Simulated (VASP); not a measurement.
# NiO (Fm-3m) in VASP: notebook

NiO is run at these levels: PBE; tasks: single point.

All numbers are computed with VASP 6.6.1; they aren't measurements. Logs are shortened: lines on timing, memory, paths and dates and some standing lists are left out, and cuts for length are marked.

**1. The cell of the first run**

It takes space group Fm-3m (No. 225, cubic). The conventional cell has a = 4.103 Å, b = 4.103 Å, c = 4.103 Å, α = 90.00°, β = 90.00°, γ = 90.00°. Within 2.7 Å of Ni (site symmetry m-3m) lie 6 O at 2.05 Å. O (site symmetry m-3m) has 6 Ni at 2.05 Å within 2.7 Å.

**2. Single point, PBE (8.63 Å³/atom)**

The input, INCAR:

```
SYSTEM = NiO
PREC     = Accurate       ! precision mode
ENCUT    = 520            ! plane-wave cutoff, eV
EDIFF    = 1E-6           ! SCF threshold, eV
ISMEAR   = 0              ! smearing method
SIGMA    = 0.05           ! smearing width, eV
LREAL    = .False.        ! projectors in reciprocal space
LASPH    = .True.         ! aspherical terms in the spheres
NELM     = 60             ! most SCF steps
ALGO     = Normal         ! electronic algorithm
ISIF     = 2              ! what is computed and relaxed
LWAVE    = .False.        ! write WAVECAR
LCHARG   = .False.        ! write CHGCAR
GGA      = PE             ! functional
NBANDS   = 15             ! bands
```

The input, KPOINTS:

```
regular mesh
0
Gamma
  14 14 14
  0 0 0
```

The input, POSCAR:

```
NiO
1.0
    1.4506443566      0.8375299098      2.3688792790
   -1.4506443566      0.8375299098      2.3688792790
    0.0000000000     -1.6750598196      2.3688792790
Ni O
1 1
Direct
    1.0000000000      0.0000000000      0.0000000000
    0.5000000000      0.5000000000      0.5000000000
```

Potentials or basis: VASP PAW PBE potentials, release 64 (Ni, O).

The run is started by

```bash
cat potpaw_PBE.64/Ni/POTCAR potpaw_PBE.64/O/POTCAR > POTCAR
mpirun -np 1 vasp_std > vasp.out
```

OUTCAR:

```text
SYSTEM = NiO
   PREC = Accurate
   ENCUT = 520
   EDIFF = 1E-6
   ISMEAR = 0
   LREAL = .False.
   LASPH = .True.
   NELM = 60
   ISIF = 2
   GGA = PE

 ion  position               nearest neighbor table
   1  0.000  0.000  0.000-   2 2.05   2 2.05   2 2.05   2 2.05   2 2.05   2 2.05
   2  0.500  0.500  0.500-   1 2.05   1 2.05   1 2.05   1 2.05   1 2.05   1 2.05

  LATTYP: Found a face centered cubic cell.
 ALAT       =     4.1030267944

  Lattice vectors:

 A1 = (   1.4506443566,   0.8375299098,   2.3688792790)
 A2 = (  -1.4506443566,   0.8375299098,   2.3688792790)
 A3 = (   0.0000000000,  -1.6750598196,   2.3688792790)

Analysis of symmetry for initial positions (statically):
=====================================================================
 Subroutine PRICEL returns:
 Original cell was already a primitive cell.

 Routine SETGRP: Setting up the symmetry group for a
 face centered cubic supercell.

 Subroutine GETGRP returns: Found 48 space group operations
 (whereof 48 operations were pure point group operations)
 out of a pool of 48 trial point group operations.

The static configuration has the point symmetry O_h .

Analysis of symmetry for dynamics (positions and initial velocities):
=====================================================================
 Subroutine PRICEL returns:
 Original cell was already a primitive cell.

 Routine SETGRP: Setting up the symmetry group for a
 face centered cubic supercell.

 Subroutine GETGRP returns: Found 48 space group operations
 (whereof 48 operations were pure point group operations)
 out of a pool of 48 trial point group operations.

The dynamic configuration has the point symmetry O_h .

 Subroutine INISYM returns: Found 48 space group operations
 (whereof 48 operations are pure point group operations),
 and found     1 'primitive' translations

----------------------------------------------------------------------------------------

                                     Primitive cell

  volume of cell :      17.2685

  direct lattice vectors                    reciprocal lattice vectors
     1.450644357  0.837529910  2.368879279     0.344674418  0.198997868  0.140713516
    -1.450644357  0.837529910  2.368879279    -0.344674418  0.198997868  0.140713516
     0.000000000 -1.675059820  2.368879279     0.000000000 -0.397995737  0.140713516

  length of vectors
     2.901278070  2.901278070  2.901278070     0.422138484  0.422138484  0.422138484

  position of ions in fractional coordinates (direct lattice)
     0.000000000  0.000000000  0.000000000
     0.500000000  0.500000000  0.500000000

  ion indices of the primitive-cell ions
   primitive index   ion index
                 1           1
                 2           2

----------------------------------------------------------------------------------------

 KPOINTS: regular mesh

Automatic generation of k-mesh.
 Grid dimensions read from file:
 generate k-points for:   14   14   14

 Generating k-lattice:

  Cartesian coordinates                     Fractional coordinates (reciprocal lattice)
     0.024619601  0.014214133  0.010050965     0.071428571 -0.000000000 -0.000000000
    -0.024619601  0.014214133  0.010050965    -0.000000000  0.071428571 -0.000000000
     0.000000000 -0.028428267  0.010050965    -0.000000000 -0.000000000  0.071428571

  Length of vectors
     0.030152749  0.030152749  0.030152749

  Shift w.r.t. Gamma in fractional coordinates (k-lattice)
     0.000000000  0.000000000  0.000000000

 Subroutine IBZKPT returns following result:
 ===========================================

 Found    104 irreducible k-points:

 Following reciprocal coordinates:
            Coordinates               Weight
  0.000000  0.000000  0.000000      1.000000
  0.071429 -0.000000  0.000000      8.000000
  0.142857  0.000000 -0.000000      8.000000
  0.214286 -0.000000  0.000000      8.000000
  0.285714 -0.000000  0.000000      8.000000
  0.357143 -0.000000 -0.000000      8.000000
[... 16 lines left out ...]
  0.214286  0.142857  0.000000     24.000000
  0.285714  0.142857 -0.000000     24.000000
 [... further k-points ...]
   k-points           NKPTS =    104   k-points in BZ     NKDIM =    104   number of bands    NBANDS=     15
   number of dos      NEDOS =    301   number of ions     NIONS =      2
   total plane-waves  NPLWV =  13824
   dimension x,y,z NGX =    24 NGY =   24 NGZ =   24
   dimension x,y,z NGXF=    48 NGYF=   48 NGZF=   48
   ions per type =               1   1
   NGX,Y,Z   is equivalent  to a cutoff of  13.75, 13.75, 13.75 a.u.
   NGXF,Y,Z  is equivalent  to a cutoff of  27.50, 27.50, 27.50 a.u.
 SYSTEM =  NiO
   PREC   = accura    normal or accurate (medium, high low for compatibility)
   ISTART =      0    job   : 0-new  1-cont  2-samecut
   ICHARG =      2    charge: 1-file 2-atom 10-const
   ISPIN  =      1    spin polarized calculation?
   LNONCOLLINEAR =      F non collinear calculations
   LSORBIT =      F    spin-orbit coupling
   LASPH  =      T    aspherical Exc in radial PAW
   ENCUT  =  520.0 eV  38.22 Ry    6.18 a.u.   5.39  5.39  5.39*2*pi/ulx,y,z
   NELM   =     60;   NELMIN=  2; NELMDL= -5     # of ELM steps
   EDIFF  = 0.1E-05   stopping-criterion for ELM
   LREAL  =      F    real-space projection
   EDIFFG = 0.1E-04   stopping-criterion for IOM
   NSW    =      0    number of steps for IOM
   IBRION =     -1    ionic relax: 0-MD 1-quasi-New 2-CG
   NFREE  =      0    steps in history (QN), initial steepest desc. (CG)
   ISIF   =      2    stress and relaxation
   ISYM   =      2    0-nonsym 1-usesym 2-fastsym
   POTIM  = 0.5000    time-step for ionic-motion
   TEBEG  =    0.0;   TEEND  =   0.0 temperature during run
   PSTRESS=    0.0 pullay stress
   NELECT =      16.0000    total number of electrons
   NUPDOWN=      -1.0000    fix difference up-down
   EMIN   =  10.00;   EMAX   =-10.00  energy-range for DOS
   EFERMI =   0.00;   METHOD = LEGACY
   ISMEAR =     0;   SIGMA  =   0.05  broadening in eV -4-tet -1-fermi 0-gaus
   EFERMI_NEDOS =   21; number of points for ismear=-14 and -15
   IALGO  =     38    algorithm
   IMIX   =      4    mixing-type and parameters
     AMIX     =   0.40;   BMIX     =  1.00
     AMIX_MAG =   1.60;   BMIX_MAG =  1.00
  volume/ion in A,a.u.               =       8.63        58.27
  Fermi-wavevector in a.u.,A,eV,Ry     =   1.595988  3.015980 34.656465  2.547178
  Thomas-Fermi vector in A             =   2.693821
   LORBIT       =      0    0 simple, 1 ext, 2 COOP (PROOUT), +10 PAW based schemes
   GGA     = PE    functional components
   LHFCALC =     F    Hartree Fock is set to
   AEXX    =    0.0000 exact exchange contribution
   IVDW    =     0    specifies the selected vdW correction
   LEPSILON=     F    determine dielectric tensor
   LRPA    =     F    only Hartree local field effects (RPA)
 non-spin polarized calculation
 Gauss-broadening in eV      SIGMA  =   0.05
  energy-cutoff  :      520.00
  volume of cell :       17.27
 maximum number of plane-waves:       487
 NGX is ok and might be reduce to    24
   NGX = 11   NGY = 11   NGZ = 11

 number of electron      15.9999983 magnetization

 Free energy of the ion-electron system (eV)
  ---------------------------------------------------
  ext. energy  EPLUGINS =         0.00000000
  ---------------------------------------------------
  free energy    TOTEN  =       -11.35851161 eV

  energy without entropy =      -11.35536406  energy(sigma->0) =      -11.35693783

 E-fermi :   8.6580     XC(G=0): -13.0013

 val. band max:        8.6481525554   @ k =  -0.4286   0.2857   0.0714
 cond. band min:       8.6663620227   @ k =  -0.3571   0.2857   0.1429
 fundamental gap:      0.0182094673
 Fermi energy:         8.6580400750

 k-point     1 :       0.0000    0.0000    0.0000
  band No.  band energies     occupation
      1     -12.2829      2.00000
      2       5.3518      2.00000
      3       5.3518      2.00000
      4       5.3518      2.00000
      5       6.6494      2.00000
      6       6.6494      2.00000
      7       6.6494      2.00000
      8       7.0140      2.00000
      9       7.0140      2.00000
     10      10.6152      0.00000
     11      26.6837      0.00000
     12      28.1873      0.00000
     13      28.1873      0.00000
     14      28.1874      0.00000
     15      32.2067      0.00000

 k-point     2 :       0.0714   -0.0000    0.0000
  band No.  band energies     occupation
      1     -12.2202      2.00000
      2       4.8674      2.00000
      3       5.0625      2.00000
      4       5.0625      2.00000
      5       6.7117      2.00000
      6       6.7118      2.00000
      7       6.7936      2.00000
      8       7.3075      2.00000
      9       7.3075      2.00000
     10      10.9747      0.00000
     11      25.5067      0.00000
     12      28.0306      0.00000
     13      28.0307      0.00000
     14      28.8583      0.00000
     15      31.6166      0.00000

 k-point     3 :       0.1429    0.0000   -0.0000
  band No.  band energies     occupation
      1     -12.0385      2.00000
      2       3.8613      2.00000
      3       4.5174      2.00000
      4       4.5174      2.00000
      5       6.8373      2.00000
      6       6.8373      2.00000
      7       6.9998      2.00000
      8       7.9168      2.00000
      9       7.9169      2.00000
     10      11.8311      0.00000
     11      23.7265      0.00000
     12      27.3770      0.00000
     13      27.3771      0.00000
     14      29.3976      0.00000
     15      31.1125      0.00000
[... 343 lines left out ...]
 k-point    23 :       0.2143    0.1429    0.0000
  band No.  band energies     occupation
      1     -11.7731      2.00000
      2       2.6732      2.00000
      3       4.3500      2.00000
      4       4.4468      2.00000
      5       6.4496      2.00000
      6       7.1622      2.00000
      7       7.4644      2.00000
      8       7.6551      2.00000
      9       8.3812      2.00000
     10      13.2041      0.00000
     11      23.0641      0.00000
     12      24.9439      0.00000
     13      26.1906      0.00000
     14      27.1130      0.00000
     15      33.3428      0.00000

 k-point    24 :       0.2857    0.1429   -0.0000
  band No.  band energies     occupation
      1     -11.5054      2.00000
      2       2.0040      2.00000
      3       3.7479      2.00000
      4       4.0142      2.00000
      5       6.5994      2.00000
      6       7.3200      2.00000
      7       7.6006      2.00000
      8       8.1315      2.00000
      9       8.8671      0.00000
     10      14.0749      0.00000
     11      21.6268      0.00000
     12      23.6762      0.00000
     13      25.5494      0.00000
     14      27.9588      0.00000
     15      33.6839      0.00000

 [... further k-points ...]
[... 5 lines left out ...]
  --------------------------------------------------------------------------------------
  -------------------------------------------------------------------------------------
  Total        1.0159854      1.0159854      1.0159742      0.0000000      0.0000000      0.0000000
  in kB       94.2632883     94.2632883     94.2622508      0.0000000      0.0000000      0.0000000
  external PRESSURE =      94.2629425 kB  Pullay stress =       0.0000000 kB

 VOLUME and BASIS-vectors are now :
 -----------------------------------------------------------------------------
  energy-cutoff  :      520.00
  volume of cell :       17.27
      direct lattice vectors                 reciprocal lattice vectors
     1.450644357  0.837529910  2.368879279     0.344674418  0.198997868  0.140713516
    -1.450644357  0.837529910  2.368879279    -0.344674418  0.198997868  0.140713516
     0.000000000 -1.675059820  2.368879279     0.000000000 -0.397995737  0.140713516

 POSITION                                       TOTAL-FORCE (eV/Angst)
 -----------------------------------------------------------------------------------
      0.00000      0.00000      0.00000        -0.000000      0.000000     -0.000000
      0.00000      0.00000      3.55332         0.000000      0.000000      0.000000
 -----------------------------------------------------------------------------------
    total drift:                               -0.000000      0.000000     -0.000000

  FREE ENERGIE OF THE ION-ELECTRON SYSTEM (eV)
  ---------------------------------------------------
  free  energy   TOTEN  =       -11.3585116060 eV

  energy  without entropy=      -11.3553640575  energy(sigma->0) =      -11.35693783
```

Wall time 9.4 s (1 thread of Intel Xeon 6975P-C (Granite Rapids), shared host); peak memory 0.15 GiB.

Results:

| Quantity | Value |
| --- | --- |
| Free energy | -11.3585 eV |
| Pressure | 9.4 GPa |
| Band gap on the k mesh | zero (bands 8 and 9 overlap by 3.05 eV) |

Levels at points of the mesh, in eV from the Fermi level:
| k point | band 6 | band 7 | band 8 | band 9 | band 10 | band 11 |
| --- | --- | --- | --- | --- | --- | --- |
| (0.00, 0.00, 0.00) | -2.01 | -2.01 | -1.64 | -1.64 | 1.96 | 18.03 |
| (0.50, 0.00, 0.00) | -1.10 | -0.69 | 1.41 | 1.41 | 5.79 | 10.60 |
| (0.50, 0.50, 0.00) | -1.21 | -0.81 | -0.81 | -0.58 | 6.78 | 10.93 |

Caveat: the cell stands under pressure; the run has no spin polarisation; semilocal functionals often make such compounds metallic where correlation or magnetic order opens a gap, which also shifts bond lengths.

**3. Single point, PBE (8.81 Å³/atom)**

This run uses another cell than the first one, of 8.81 Å³/atom.

The input, INCAR:

```
SYSTEM = NiO
ALGO     = Normal         ! electronic algorithm
EDIFF    = 1E-7           ! SCF threshold, eV
ENCUT    = 520            ! plane-wave cutoff, eV
GGA      = PE             ! functional
ISIF     = 2              ! what is computed and relaxed
ISMEAR   = 0              ! smearing method
LASPH    = .TRUE.         ! aspherical terms in the spheres
LCHARG   = .FALSE.        ! write CHGCAR
LREAL    = .FALSE.        ! projectors in reciprocal space
LWAVE    = .FALSE.        ! write WAVECAR
NBANDS   = 15             ! bands
NELM     = 100            ! most SCF steps
PREC     = Accurate       ! precision mode
SIGMA    = 0.05           ! smearing width, eV
```

The input, KPOINTS:

```
k-points
0
G
  14 14 14
  0 0 0
```

The input, POSCAR:

```
NiO
1.0
    1.4606491166      0.8433061607      2.3852168937
   -1.4606491166      0.8433061607      2.3852168937
    0.0000000000     -1.6866123213      2.3852168937
Ni O
1 1
Direct
    1.0000000000      0.0000000000      0.0000000000
    0.5000000000      0.5000000000      0.5000000000
```

Potentials or basis: VASP PAW PBE potentials, release 64 (Ni, O).

The run is started by

```bash
cat potpaw_PBE.64/Ni/POTCAR potpaw_PBE.64/O/POTCAR > POTCAR
mpirun -np 1 vasp_std > vasp.out
```

OUTCAR:

```text
SYSTEM = NiO
   EDIFF = 1E-7
   ENCUT = 520
   GGA = PE
   ISIF = 2
   ISMEAR = 0
   LASPH = .TRUE.
   LREAL = .FALSE.
   NELM = 100
   PREC = Accurate

 ion  position               nearest neighbor table
   1  0.000  0.000  0.000-   2 2.07   2 2.07   2 2.07   2 2.07   2 2.07   2 2.07
   2  0.500  0.500  0.500-   1 2.07   1 2.07   1 2.07   1 2.07   1 2.07   1 2.07

  LATTYP: Found a face centered cubic cell.
 ALAT       =     4.1313244250

  Lattice vectors:

 A1 = (   1.4606491166,   0.8433061607,   2.3852168937)
 A2 = (  -1.4606491166,   0.8433061607,   2.3852168937)
 A3 = (   0.0000000000,  -1.6866123213,   2.3852168937)

Analysis of symmetry for initial positions (statically):
=====================================================================
 Subroutine PRICEL returns:
 Original cell was already a primitive cell.

 Routine SETGRP: Setting up the symmetry group for a
 face centered cubic supercell.

 Subroutine GETGRP returns: Found 48 space group operations
 (whereof 48 operations were pure point group operations)
 out of a pool of 48 trial point group operations.

The static configuration has the point symmetry O_h .

[... 169 lines left out ...]
  band No.  band energies     occupation
      1     -12.3998      2.00000
      2       5.1189      2.00000
      3       5.1189      2.00000
      4       5.1189      2.00000
      5       6.3986      2.00000
      6       6.3986      2.00000
      7       6.3986      2.00000
      8       6.7468      2.00000
      9       6.7468      2.00000
     10      10.1783      0.00000
     11      26.3071      0.00000
     12      27.7111      0.00000
     13      27.7111      0.00000
     14      27.7112      0.00000
[... 401 lines left out ...]
      2       1.8397      2.00000
      3       3.5596      2.00000
      4       3.8187      2.00000
      5       6.3506      2.00000
      6       7.0430      2.00000
      7       7.3123      2.00000
      8       7.8288      2.00000
      9       8.5318      0.00000
     10      13.6266      0.00000
     11      21.2010      0.00000
     12      23.1961      0.00000
     13      25.0540      0.00000
     14      27.4410      0.00000
     15      33.1222      0.00000

 [... further k-points ...]
[... 5 lines left out ...]
  --------------------------------------------------------------------------------------
  -------------------------------------------------------------------------------------
  Total        0.4958380      0.4958380      0.4958326     -0.0000000      0.0000000     -0.0000000
  in kB       45.0650763     45.0650763     45.0645803     -0.0000000      0.0000000     -0.0000000
  external PRESSURE =      45.0649109 kB  Pullay stress =       0.0000000 kB

 VOLUME and BASIS-vectors are now :
 -----------------------------------------------------------------------------
  energy-cutoff  :      520.00
  volume of cell :       17.63
      direct lattice vectors                 reciprocal lattice vectors
     1.460649117  0.843306161  2.385216894     0.342313561  0.197634826  0.139749695
    -1.460649117  0.843306161  2.385216894    -0.342313561  0.197634826  0.139749695
     0.000000000 -1.686612321  2.385216894     0.000000000 -0.395269653  0.139749695

 POSITION                                       TOTAL-FORCE (eV/Angst)
 -----------------------------------------------------------------------------------
      0.00000      0.00000      0.00000        -0.000000     -0.000000      0.000000
      0.00000      0.00000      3.57783         0.000000      0.000000     -0.000000
 -----------------------------------------------------------------------------------
    total drift:                               -0.000000      0.000000     -0.000000

  FREE ENERGIE OF THE ION-ELECTRON SYSTEM (eV)
  ---------------------------------------------------
  free  energy   TOTEN  =       -11.3745222155 eV

  energy  without entropy=      -11.3713644399  energy(sigma->0) =      -11.37294333
```

stdout:

```text
POSCAR found type information on POSCAR NiO
 POSCAR found :  2 types and       2 ions
 scaLAPACK will be used
 LDA part: xc-table for (Slater+PW92), standard interpolation
 POSCAR, INCAR and KPOINTS ok, starting setup
 FFT: planning ... GRIDC
 FFT: planning ... GRID_SOFT
 FFT: planning ... GRID
 WAVECAR not read
 entering main loop
```

Run time: 11 s. Hardware: 1 thread of Intel Xeon 6975P-C (Granite Rapids), shared host; peak memory 0.15 GiB.

Results:

| Property | Result |
| --- | --- |
| Free energy | -11.3745 eV |
| Pressure | 4.5 GPa |
| Band gap on the k mesh | zero (bands 8 and 9 overlap by 2.96 eV) |

Levels at points of the mesh, in eV from the Fermi level:
```
           k point  band 4  band 5  band 6  band 7  band 8  band 9  band 10  band 11  band 12  band 13
(0.00, 0.00, 0.00)   -3.21   -1.93   -1.93   -1.93   -1.58   -1.58     1.85    17.98    19.38    19.38
(0.50, 0.00, 0.00)   -5.62   -1.06   -1.06   -0.67    1.38    1.38     5.76    10.41    14.44    14.44
(0.50, 0.50, 0.00)   -4.53   -2.97   -1.17   -0.78   -0.78   -0.59     6.66    10.80    12.64    17.14
```

Caveat: the cell stands under pressure; the run has no spin polarisation; semilocal functionals often make such compounds metallic where correlation or magnetic order opens a gap, which also shifts bond lengths.

(Part 1 of 2 ends here.)
